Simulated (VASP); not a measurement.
## Al: single point with LDA

The system is Al.

```
Al
1.0
     2.86335    0.00000    0.00000
    -1.43167    2.47973    0.00000
     0.00000    0.00000    4.67585
Al
2
Cartesian
  0.0000 1.6532 1.1690
  1.4317 0.8266 3.5069
```

This isn't the form of Al at room conditions, which is fcc.

```yaml
Program: VASP 6.6.1
Task: single point
Functional: LDA
Potentials_or_basis: VASP PAW LDA potentials, release 64 (Al)
Cutoff: 500 eV
k_mesh: 9 × 9 × 4
Occupations: gaussian, width 0.1 eV
Spin: no spin polarisation
Dipole_correction: no
Further_INCAR_settings: ALGO = Normal; EDIFF = 1e-06; NBANDS = 10
```

* Pressure: -2.9 GPa
* Band gap on the k mesh: zero (bands 3 and 4 overlap by 7.08 eV)

Stress tensor (GPa, compression positive):
```
-2.57  0.00  0.00
 0.00 -2.57  0.00
 0.00  0.00 -3.68
```

Levels at points of the mesh, in eV from the Fermi level:
```
           k point  band 1  band 2  band 3  band 4  band 5  band 6
(0.00, 0.00, 0.00)  -11.00   -4.46   -4.33   10.45   10.45   10.96
(0.00, 0.00, 0.50)   -9.32   -9.32    3.48    3.48   11.75   11.75
```

It took 6.7 s on 1 thread of Intel Xeon 8481C, on a shared host, peak memory 0.13 GiB.
